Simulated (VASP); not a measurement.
# Si7O16 (a cell with a defect) in VASP: further runs

The runs below take Si7O16 (a cell with a defect) through single point, with PBE.

Everything below comes from runs of VASP 6.6.1. Logs are shortened: lines on timing, memory, paths and dates and some standing lists are left out, and cuts for length are marked.

### Step 1. The cell of the first run

The cell holds a defect, 23 atoms: a = 8.726 Å, b = 8.726 Å, c = 7.186 Å, α = 65.69°, β = 65.69°, γ = 48.63°.

### Step 2. Single point, PBE

Input file INCAR:

```
SYSTEM = Si7O16
  PREC = Accurate
  ENCUT = 520
  EDIFF = 1E-6
  ISMEAR = -1
  SIGMA = 0.01
  LREAL = .FALSE.
  LASPH = .TRUE.
  NELM = 120
  ALGO = Normal
  ISIF = 2
  LWAVE = .FALSE.
  LCHARG = .TRUE.
  GGA = PE
  LELF = .TRUE.
  LVHAR = .TRUE.
  NELECT = 127.0
  NBANDS = 79
  GGA_COMPAT = .FALSE.
```

Input file KPOINTS:

```
Automatic mesh
0
Gamma
  1 1 1
  0.25 0.25 0.25
```

Input file POSCAR:

```
Si7O16
1.0
    0.0000000000      5.0813926894      7.0944098913
    5.0813926894      0.0000000000      7.0944098913
    5.0813926894      5.0813926894      0.0000000000
Si O
7 16
Direct
    0.2598969640      0.2504465401      0.4489935773
    0.7397865838      0.7511271491      0.9581215447
    0.0585611018      0.6987937129      0.1374306343
    0.5891692399      0.1584887926      0.6135626917
    0.4115952967      0.8415007805      0.3617212657
    0.9422630874      0.3010510082      0.8946484923
    0.0007296853     -0.0008130874      0.3123538877
    0.1338058984      0.2392795706      0.6878943734
    0.5186889783      0.8115981986      0.1153080678
    0.4251905374      0.3202441727      0.7591026409
    0.9435728991      0.8667045662      0.2861333991
    0.4809522694      0.1918983713      0.4428212842
    0.8684738608      0.7637312336      1.0545694976
    0.2062727686      0.8419100202      0.4168597501
    0.7643686910      0.2957997674      0.8995135778
    0.0569627284      0.1316202312      0.0959319165
    0.5764564198      0.6794164878      0.5040923683
    0.3018573392      0.0890964210      0.3464594273
    0.8744163017      0.5209244373      0.9155442742
    0.2394642894      0.7020972848      0.9636050340
    0.7954394489      0.1567380976      0.4650816585
    0.1228420659      0.4788183694      0.3091120881
    0.6970570151      0.9104456539      0.7350617654
```

Potentials or basis: VASP PAW PBE potentials, release 64 (Si, O).

Command:

```sh
cat potpaw_PBE.64/Si/POTCAR potpaw_PBE.64/O/POTCAR > POTCAR
mpirun -np 1 vasp_std > vasp.out
```

OUTCAR:

```text
SYSTEM = Si7O16
   PREC = Accurate
   ENCUT = 520
   EDIFF = 1E-6
   ISMEAR = -1
   LREAL = .FALSE.
   LASPH = .TRUE.
   NELM = 120
   ISIF = 2
   GGA = PE
   NELECT = 127.0

 ion  position               nearest neighbor table
   1  0.260  0.250  0.449-  22 1.61  18 1.62   8 1.62  12 1.62   4 3.04   5 3.13
   2  0.740  0.751  0.958-  19 1.61  23 1.62  13 1.62   9 1.62   5 3.05   4 3.12
   3  0.059  0.699  0.137-  20 1.57  22 1.65  13 1.65  11 1.66   7 3.02
   4  0.589  0.158  0.614-  10 1.56  23 1.66  21 1.67  12 1.67   7 3.00   1 3.04   2 3.12
   5  0.412  0.842  0.362-  17 1.56  18 1.66   9 1.67  14 1.67   7 3.00   2 3.05   1 3.13
   6  0.942  0.301  0.895-  15 1.57   8 1.65  19 1.65  16 1.66   7 3.03
   7  0.001  0.999  0.312-  16 1.62  11 1.62  14 1.63  21 1.63   4 3.00   5 3.00   3 3.02   6 3.03

   8  0.134  0.239  0.688-   1 1.62   6 1.65
   9  0.519  0.812  0.115-   2 1.62   5 1.67
  10  0.425  0.320  0.759-   4 1.56
  11  0.944  0.867  0.286-   7 1.62   3 1.66
  12  0.481  0.192  0.443-   1 1.62   4 1.67
  13  0.868  0.764  0.055-   2 1.62   3 1.65
  14  0.206  0.842  0.417-   7 1.63   5 1.67
  15  0.764  0.296  0.900-   6 1.57
  16  0.057  0.132  0.096-   7 1.62   6 1.66
  17  0.576  0.679  0.504-   5 1.56
  18  0.302  0.089  0.346-   1 1.62   5 1.66
  19  0.874  0.521  0.916-   2 1.61   6 1.65
  20  0.239  0.702  0.964-   3 1.57
  21  0.795  0.157  0.465-   7 1.63   4 1.67
  22  0.123  0.479  0.309-   1 1.61   3 1.65
  23  0.697  0.910  0.735-   2 1.62   4 1.66

  LATTYP: Found a body centered tetragonal cell.
 ALAT       =     7.1861744571
 C/A-ratio  =     1.9744608021

  Lattice vectors:

 A1 = (  -5.0813926894,   0.0000000000,   7.0944098913)
 A2 = (   5.0813926894,   0.0000000000,   7.0944098913)
 A3 = (   0.0000000000,   5.0813926894,  -7.0944098913)

Analysis of symmetry for initial positions (statically):
=====================================================================
 Subroutine PRICEL returns:
 Original cell was already a primitive cell.

 Routine SETGRP: Setting up the symmetry group for a
 body centered tetragonal supercell.

 Subroutine GETGRP returns: Found  1 space group operations
 (whereof  1 operations were pure point group operations)
 out of a pool of 16 trial point group operations.

The static configuration has the point symmetry C_1 .

Analysis of symmetry for dynamics (positions and initial velocities):
=====================================================================
 Subroutine PRICEL returns:
 Original cell was already a primitive cell.

 Routine SETGRP: Setting up the symmetry group for a
 body centered tetragonal supercell.

 Subroutine GETGRP returns: Found  1 space group operations
 (whereof  1 operations were pure point group operations)
 out of a pool of 16 trial point group operations.

The dynamic configuration has the point symmetry C_1 .

 Subroutine INISYM returns: Found  1 space group operations
 (whereof  1 operations are pure point group operations),
 and found     1 'primitive' translations

----------------------------------------------------------------------------------------

                                     Primitive cell

  volume of cell :     366.3632

  direct lattice vectors                    reciprocal lattice vectors
     0.000000000  5.081392689  7.094409891    -0.098398221  0.098398221  0.070478025
     5.081392689  0.000000000  7.094409891     0.098398221 -0.098398221  0.070478025
     5.081392689  5.081392689  0.000000000     0.098398221  0.098398221 -0.070478025

  length of vectors
     8.726465686  8.726465686  7.186174457     0.155985806  0.155985806  0.155985806

  position of ions in fractional coordinates (direct lattice)
     0.259896964  0.250446540  0.448993577
     0.739786584  0.751127149  0.958121545
     0.058561102  0.698793713  0.137430634
     0.589169240  0.158488793  0.613562692
     0.411595297  0.841500780  0.361721266
     0.942263087  0.301051008  0.894648492
[... 15 lines left out ...]
     0.122842066  0.478818369  0.309112088
     0.697057015  0.910445654  0.735061765

  ion indices of the primitive-cell ions
   primitive index   ion index
                 1           1
                 2           2
                 3           3
                 4           4
                 5           5
                 6           6
[... 15 lines left out ...]
                22          22
                23          23

----------------------------------------------------------------------------------------

 KPOINTS: Automatic mesh

Automatic generation of k-mesh.
 Grid dimensions read from file:
 generate k-points for:    1    1    1

 Generating k-lattice:

  Cartesian coordinates                     Fractional coordinates (reciprocal lattice)
    -0.098398221  0.098398221  0.070478025     1.000000000  0.000000000  0.000000000
     0.098398221 -0.098398221  0.070478025     0.000000000  1.000000000  0.000000000
     0.098398221  0.098398221 -0.070478025    -0.000000000 -0.000000000  1.000000000

  Length of vectors
     0.155985806  0.155985806  0.155985806

  Shift w.r.t. Gamma in fractional coordinates (k-lattice)
     0.250000000  0.250000000  0.250000000

 Subroutine IBZKPT returns following result:
 ===========================================

 Found      4 irreducible k-points:

 Following reciprocal coordinates:
            Coordinates               Weight
  0.250000  0.250000  0.250000      2.000000
  0.250000  0.000000  0.000000      2.000000
  0.000000  0.000000 -0.250000      2.000000
  0.000000  0.250000  0.000000      2.000000
   k-points           NKPTS =      4   k-points in BZ     NKDIM =      4   number of bands    NBANDS=     79
   number of dos      NEDOS =    301   number of ions     NIONS =     23
   total plane-waves  NPLWV = 264600
   dimension x,y,z NGX =    70 NGY =   70 NGZ =   54
   dimension x,y,z NGXF=   140 NGYF=  140 NGZF=  108
   ions per type =               7  16
   NGX,Y,Z   is equivalent  to a cutoff of  13.34, 13.34, 12.49 a.u.
   NGXF,Y,Z  is equivalent  to a cutoff of  26.67, 26.67, 24.98 a.u.
 SYSTEM =  Si7O16
   PREC   = accura    normal or accurate (medium, high low for compatibility)
   ISTART =      0    job   : 0-new  1-cont  2-samecut
   ICHARG =      2    charge: 1-file 2-atom 10-const
   ISPIN  =      1    spin polarized calculation?
   LNONCOLLINEAR =      F non collinear calculations
   LSORBIT =      F    spin-orbit coupling
   LASPH  =      T    aspherical Exc in radial PAW
   ENCUT  =  520.0 eV  38.22 Ry    6.18 a.u.  16.23 16.23 13.36*2*pi/ulx,y,z
   NELM   =    120;   NELMIN=  2; NELMDL= -5     # of ELM steps
   EDIFF  = 0.1E-05   stopping-criterion for ELM
   LREAL  =      F    real-space projection
   EDIFFG = 0.1E-04   stopping-criterion for IOM
   NSW    =      0    number of steps for IOM
   IBRION =     -1    ionic relax: 0-MD 1-quasi-New 2-CG
   NFREE  =      0    steps in history (QN), initial steepest desc. (CG)
   ISIF   =      2    stress and relaxation
   ISYM   =      2    0-nonsym 1-usesym 2-fastsym
   POTIM  = 0.5000    time-step for ionic-motion
   TEBEG  =    0.0;   TEEND  =   0.0 temperature during run
   PSTRESS=    0.0 pullay stress
   NELECT =     127.0000    total number of electrons
   NUPDOWN=      -1.0000    fix difference up-down
   EMIN   =  10.00;   EMAX   =-10.00  energy-range for DOS
   EFERMI =   0.00;   METHOD = LEGACY
   ISMEAR =    -1;   SIGMA  =   0.01  broadening in eV -4-tet -1-fermi 0-gaus
   EFERMI_NEDOS =   21; number of points for ismear=-14 and -15
   IALGO  =     38    algorithm
   IMIX   =      4    mixing-type and parameters
     AMIX     =   0.40;   BMIX     =  1.00
     AMIX_MAG =   1.60;   BMIX_MAG =  1.00
  volume/ion in A,a.u.               =      15.93       107.49
  Fermi-wavevector in a.u.,A,eV,Ry     =   1.150020  2.173223 17.994338  1.322546
  Thomas-Fermi vector in A             =   2.286687
   LORBIT       =      0    0 simple, 1 ext, 2 COOP (PROOUT), +10 PAW based schemes
   GGA     = PE    functional components
   LHFCALC =     F    Hartree Fock is set to
   AEXX    =    0.0000 exact exchange contribution
   IVDW    =     0    specifies the selected vdW correction
   LEPSILON=     F    determine dielectric tensor
   LRPA    =     F    only Hartree local field effects (RPA)
 non-spin polarized calculation
  energy-cutoff  :      520.00
  volume of cell :      366.36
 maximum number of plane-waves:      9873
 NGX is ok and might be reduce to    70

 number of electron     127.0000003 magnetization

 Free energy of the ion-electron system (eV)
  ---------------------------------------------------
  ext. energy  EPLUGINS =         0.00000000
  ---------------------------------------------------
  free energy    TOTEN  =      -168.15281080 eV

  energy without entropy =     -168.13533670  energy(sigma->0) =     -168.14407375

 E-fermi :   0.0200     XC(G=0):  -8.1341

 val. band max:        0.0181822449   @ k =   0.2500   0.2500   0.2500
 cond. band min:       0.0225845553   @ k =   0.0000   0.2500   0.0000
 fundamental gap:      0.0044023105
 Fermi energy:         0.0199588286

 k-point     1 :       0.2500    0.2500    0.2500
  band No.  band energies     occupation
      1     -20.3645      2.00000
      2     -19.8867      2.00000
      3     -19.7981      2.00000
      4     -19.4338      2.00000
      5     -19.2835      2.00000
      6     -19.2237      2.00000
[... 67 lines left out ...]
     74       8.4719      0.00000
     75       8.5756      0.00000

 k-point     2 :       0.2500    0.0000    0.0000
  band No.  band energies     occupation
      1     -20.3627      2.00000
      2     -19.8760      2.00000
      3     -19.8094      2.00000
      4     -19.4607      2.00000
      5     -19.2678      2.00000
      6     -19.2127      2.00000
[... 67 lines left out ...]
     74       8.4287      0.00000
     75       8.5829      0.00000

 k-point     3 :       0.0000    0.0000   -0.2500
  band No.  band energies     occupation
      1     -20.3643      2.00000
      2     -19.8862      2.00000
      3     -19.7993      2.00000
      4     -19.4345      2.00000
      5     -19.2818      2.00000
      6     -19.2238      2.00000
[... 67 lines left out ...]
     74       8.4699      0.00000
     75       8.5652      0.00000

 k-point     4 :       0.0000    0.2500    0.0000
  band No.  band energies     occupation
      1     -20.3649      2.00000
      2     -19.8888      2.00000
      3     -19.7902      2.00000
      4     -19.4301      2.00000
      5     -19.3164      2.00000
      6     -19.2027      2.00000
[... 67 lines left out ...]
     74       8.5107      0.00000
     75       8.6612      0.00000
 [bands above 75 left out]

------------------------ aborting loop because EDIFF is reached ----------------------------------------

  FORCE on cell =-STRESS in cart. coord.  units (eV):
  Direction    XX          YY          ZZ          XY          YZ          ZX
  --------------------------------------------------------------------------------------
  -------------------------------------------------------------------------------------
  Total       21.6468088     21.2039825     20.8884107     -0.3229801     -0.6374043      0.4643188
  in kB       94.6657050     92.7291395     91.3490828     -1.4124547     -2.7874930      2.0305565
  external PRESSURE =      92.9146425 kB  Pullay stress =       0.0000000 kB

 VOLUME and BASIS-vectors are now :
 -----------------------------------------------------------------------------
  energy-cutoff  :      520.00
  volume of cell :      366.36
      direct lattice vectors                 reciprocal lattice vectors
     0.000000000  5.081392689  7.094409891    -0.098398221  0.098398221  0.070478025
     5.081392689  0.000000000  7.094409891     0.098398221 -0.098398221  0.070478025
     5.081392689  5.081392689  0.000000000     0.098398221  0.098398221 -0.070478025

 POSITION                                       TOTAL-FORCE (eV/Angst)
 -----------------------------------------------------------------------------------
      3.55413      3.60215      3.62059         0.000448     -0.057795     -0.018259
      8.68536      8.62774     10.57715        -0.052676      0.019939      0.014094
      4.24918      0.99591      5.37299         0.045071     -0.023347     -0.165795
      3.92310      6.11155      5.30419        -0.091619      0.012285      0.014394
      6.11404      3.92953      8.88998         0.031404     -0.083741     -0.021209
      6.07582      9.33407      8.82058        -0.018447      0.022645      0.134568
[... 15 lines left out ...]
      4.00378      2.19493      4.26843         0.007594      0.013401      0.020125
      8.36147      7.27716     11.40428         0.009340     -0.012112      0.023605
 -----------------------------------------------------------------------------------
    total drift:                               -0.000913      0.000039      0.000148

  FREE ENERGIE OF THE ION-ELECTRON SYSTEM (eV)
  ---------------------------------------------------
  free  energy   TOTEN  =      -168.1528108049 eV

  energy  without entropy=     -168.1353367033  energy(sigma->0) =     -168.14407375
```

Run time: 7.4 min. Hardware: 1 thread of Intel Xeon (Emerald Rapids), shared host; peak memory 0.61 GiB.

What came out:

```yaml
Free_energy: -168.1528 eV
Largest_force: 0.173 eV/Å
```

Forces on the atoms (eV/Å):
```
Si   0.000 -0.058 -0.018
Si  -0.053  0.020  0.014
Si   0.045 -0.023 -0.166
Si  -0.092  0.012  0.014
Si   0.031 -0.084 -0.021
Si  -0.018  0.023  0.135
Si   0.042  0.037 -0.012
O    0.016 -0.013 -0.010
O    0.039  0.023  0.000
O    0.125 -0.028 -0.010
O   -0.042 -0.003  0.014
O    0.013  0.027  0.014
O   -0.001  0.031  0.004
O   -0.006 -0.007  0.003
O    0.001 -0.030 -0.132
O    0.020 -0.030 -0.006
O   -0.046  0.120  0.002
O   -0.010  0.000 -0.016
O   -0.009  0.000  0.001
O   -0.061 -0.015  0.155
O   -0.013 -0.004 -0.010
O    0.008  0.013  0.020
O    0.009 -0.012  0.024
```

Caveat: the k points lie up to 0.49 Å⁻¹ apart, too coarse for converged energies and pressures of a metal; the cell carries a net charge on a neutralising background, which shifts energy and pressure; the cell is charged against a uniform background, so pressure and absolute levels hang on convention; an odd number of electrons without spin polarisation forces a metal; a magnetic or distorted state may lie lower.

### Step 3. Single point, PBE

Input file INCAR:

```
SYSTEM = Si7O16
PREC = Accurate
ENCUT = 520
EDIFF = 1E-6
ISMEAR = -1
SIGMA = 0.01
LREAL = .FALSE.
LASPH = .TRUE.
NELM = 120
ALGO = Normal
ISIF = 2
LWAVE = .FALSE.
LCHARG = .FALSE.
GGA = PE
NBANDS = 79
NELECT = 128.0
GGA_COMPAT = .FALSE.
```

KPOINTS is that of step 2.

Input file POSCAR:

```
Si7O16
1.0
    0.0000000000      5.0813926900      7.0944098900
    5.0813926900      0.0000000000      7.0944098900
    5.0813926900      5.0813926900      0.0000000000
Si O
7 16
Direct
    0.2587323007      0.2529368394      0.4495493899
    0.7395250872      0.7515174826      0.9592693788
    0.0620022840      0.7030401414      0.1317973468
    0.5899774929      0.1537119974      0.6144025716
    0.4103441282      0.8475409934      0.3579744170
    0.9379784786      0.2997651492      0.8965211989
    0.0006158969     -0.0000554640      0.3095162167
    0.1307355230      0.2494412807      0.6879459635
    0.5106644722      0.8287375813      0.1064653487
    0.4255296756      0.3107550170      0.7604176626
    0.9409492063      0.8678060623      0.2880764586
    0.4874626573      0.1784854853      0.4420021660
    0.8693656024      0.7592347792      1.0591076698
    0.2076711343      0.8416078609      0.4125654523
    0.7697926189      0.2862745705      0.8988408340
    0.0591348137      0.1324851714      0.0959691650
    0.5773954254      0.6885541913      0.4935716091
    0.2864689697      0.0987761438      0.3490984713
    0.8666806102      0.5197422419      0.9263918371
    0.2331687487      0.7149873233      0.9566761628
    0.7943127261      0.1574499534      0.4623316999
    0.1302897094      0.4818255138      0.3076485742
    0.7106470191      0.9016008129      0.7302113368
```

Potentials or basis: VASP PAW PBE potentials, release 64 (Si, O).

Command:

```sh
cat potpaw_PBE.64/Si/POTCAR potpaw_PBE.64/O/POTCAR > POTCAR
mpirun -np 1 vasp_std > vasp.out
```

It took 4.9 min on 1 thread of Intel Xeon 8481C, shared host; peak memory 0.6 GiB.

It converged, with:

* Free energy: -167.9097 eV
* Largest force: 0.182 eV/Å

Forces in eV/Å, atoms in the order of the input:
```
Si   0.015 -0.027 -0.013
Si  -0.026  0.031  0.007
Si   0.074 -0.020 -0.165
Si  -0.133 -0.012  0.026
Si   0.005 -0.127 -0.016
Si  -0.012  0.073  0.158
Si   0.014  0.024 -0.012
O    0.009 -0.003 -0.011
O    0.044 -0.003  0.004
O    0.141 -0.017 -0.021
O   -0.023 -0.009  0.002
O    0.011  0.024 -0.001
O    0.003  0.041 -0.001
O    0.001  0.002  0.016
O    0.007 -0.081 -0.144
O    0.014 -0.006  0.002
O   -0.022  0.154  0.016
O   -0.028  0.015 -0.030
O   -0.018 -0.010 -0.024
O   -0.095 -0.004  0.151
O    0.007 -0.011 -0.022
O    0.003 -0.022  0.040
O    0.008 -0.012  0.036
```

Levels at points of the mesh, in eV from the Fermi level:
```tsv
k point	band 60	band 61	band 62	band 63	band 64	band 65	band 66	band 67	band 68	band 69
(0.25, 0.25, 0.25)	-0.56	-0.49	-0.41	-0.36	-0.24	4.15	6.23	6.54	6.84	7.11
```

Caveat: the cell carries a net charge on a neutralising background, which shifts energy and pressure; the cell is charged against a uniform background, so pressure and absolute levels hang on convention.
